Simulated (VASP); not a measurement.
Crystal: SrO.

```
O Sr
1.0
    10.24549    0.00000    0.00000
     0.00000   10.24549    0.00000
     0.00000    0.00000   10.24549
O Sr
32 32
Direct
  0.25000 0.00000 0.00000
  0.25000 0.00000 0.50000
  0.25000 0.50000 0.00000
  0.25000 0.50000 0.50000
  0.75000 0.00000 0.00000
  0.75000 0.00000 0.50000
  0.75000 0.50000 0.00000
  0.75000 0.50000 0.50000
  0.00000 0.25000 0.00000
  0.00000 0.25000 0.50000
  0.00000 0.75000 0.00000
  0.00000 0.75000 0.50000
  0.50000 0.25000 0.00000
  0.50000 0.25000 0.50000
  0.50000 0.75000 0.00000
  0.50000 0.75000 0.50000
  0.00000 0.00000 0.25000
  0.00000 0.00000 0.75000
  0.00000 0.50000 0.25000
  0.00000 0.50000 0.75000
  0.50000 0.00000 0.25000
  0.50000 0.00000 0.75000
  0.50000 0.50000 0.25000
  0.50000 0.50000 0.75000
  0.25000 0.25000 0.25000
  0.25000 0.25000 0.75000
  0.25000 0.75000 0.25000
  0.25000 0.75000 0.75000
  0.75000 0.25000 0.25000
  0.75000 0.25000 0.75000
  0.75000 0.75000 0.25000
  0.75000 0.75000 0.75000
  0.00000 0.00000 0.00000
  0.00000 0.00000 0.50000
  0.00000 0.50000 0.00000
  0.00000 0.50000 0.50000
  0.50000 0.00000 0.00000
  0.50000 0.00000 0.50000
  0.50000 0.50000 0.00000
  0.50000 0.50000 0.50000
  0.25000 0.25000 0.00000
  0.25000 0.25000 0.50000
  0.25000 0.75000 0.00000
  0.25000 0.75000 0.50000
  0.75000 0.25000 0.00000
  0.75000 0.25000 0.50000
  0.75000 0.75000 0.00000
  0.75000 0.75000 0.50000
  0.25000 0.00000 0.25000
  0.25000 0.00000 0.75000
  0.25000 0.50000 0.25000
  0.25000 0.50000 0.75000
  0.75000 0.00000 0.25000
  0.75000 0.00000 0.75000
  0.75000 0.50000 0.25000
  0.75000 0.50000 0.75000
  0.00000 0.25000 0.25000
  0.00000 0.25000 0.75000
  0.00000 0.75000 0.25000
  0.00000 0.75000 0.75000
  0.50000 0.25000 0.25000
  0.50000 0.25000 0.75000
  0.50000 0.75000 0.25000
  0.50000 0.75000 0.75000
```

Base run:

| Quantity | Value |
| --- | --- |
| Program | VASP 6.6.1 |
| Functional | r2SCAN |
| Potentials or basis | VASP PAW PBE potentials, release 64 (O, Sr_sv) |
| Cutoff | 770 eV |
| k mesh | 1 × 1 × 1, shifted |
| Occupations | fermi-dirac, width 0.05 eV |
| Spin | no spin polarisation |

Its results: band gap on the k mesh 4.45 eV; pressure 2.6 GPa.

Q: The run is repeated on the same cell with these changes: functional from r2SCAN to HSE06; cutoff from 770 eV to 520 eV. What comes out?

A: Band gap on the k mesh 5.49 eV; pressure 2.2 GPa.

Caveats: the PAW data sets were made with another functional, which shifts forces and pressure a little; a shifted mesh leaves out Γ, where band edges can lie.

A k mesh can miss the band edges.

Wall-clock times with 64 atoms in the input: r2SCAN single point, 14 min; HSE06 single point, 21 min. They ran on 4 MPI ranks of Intel Xeon 6975P-C (Granite Rapids). Launch command: `mpirun -np 4 vasp_std > vasp.out`. The times give a sense of scale, and aren't a controlled comparison. The hosts were shared, so the times are rough.
